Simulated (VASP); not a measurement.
Set up this calculation in VASP 6.6.1, as the native input.

| Property | Result |
| --- | --- |
| Task | single point |
| Functional | PBE |
| Potentials or basis | VASP PAW PBE potentials, release 64 (Tl_d, O, H) |
| Cutoff | 520 eV |
| k mesh | 1 × 1 × 1 |
| Occupations | gaussian, width 0.01 eV |
| Spin | no spin polarisation |
| Dipole correction | no |
| Further INCAR settings | ALGO = Normal; EDIFF = 1e-07; NBANDS = 26 |

The structure of TlO3H3 lies in POSCAR:

```
TlH3O3
1.0
   13.3100000000      0.0000000000      0.0000000000
    0.0000000000      9.1100000000      0.0000000000
    0.0000000000      0.0000000000     12.7200000000
Tl O H
1 3 3
Direct
    0.4900473300      0.4985268900      0.5068081800
    0.4082607100      0.5002008800      0.6465290900
    0.4282704700      0.5020987900      0.3537735800
    0.6459872300      0.4950164700      0.5003105300
    0.3380916600      0.5064818900      0.6261438700
    0.3556536400      0.4995093300      0.3603671400
    0.6615559700      0.4939626800      0.4257028300
```

One way to write it, as run:

INCAR

```
SYSTEM = TlH3O3
PREC = Accurate
ENCUT = 520
EDIFF = 1E-7
ISMEAR = 0
SIGMA = 0.01
LREAL = .False.
LASPH = .True.
NELM = 80
ALGO = Normal
ISIF = 2
LWAVE = .False.
LCHARG = .False.
GGA = PE
NBANDS = 26
```

KPOINTS

```
regular mesh
0
Gamma
  1 1 1
  0 0 0
```

Potentials or basis: VASP PAW PBE potentials, release 64 (Tl_d, O, H).

The run is started by

```sh
$ cat potpaw_PBE.64/Tl_d/POTCAR potpaw_PBE.64/O/POTCAR potpaw_PBE.64/H/POTCAR > POTCAR
$ mpirun -np 1 vasp_gam > vasp.out
```

Results of the run:

```
Largest force                   : 0.293 eV/Å
Gap between the frontier levels : 2.90 eV
```

Caveat: spin-orbit coupling is left out, which moves the levels of the heavy elements.

Run time: 4.4 min on 1 thread of Intel Xeon 8481C, on a shared host, peak memory 1.2 GiB.
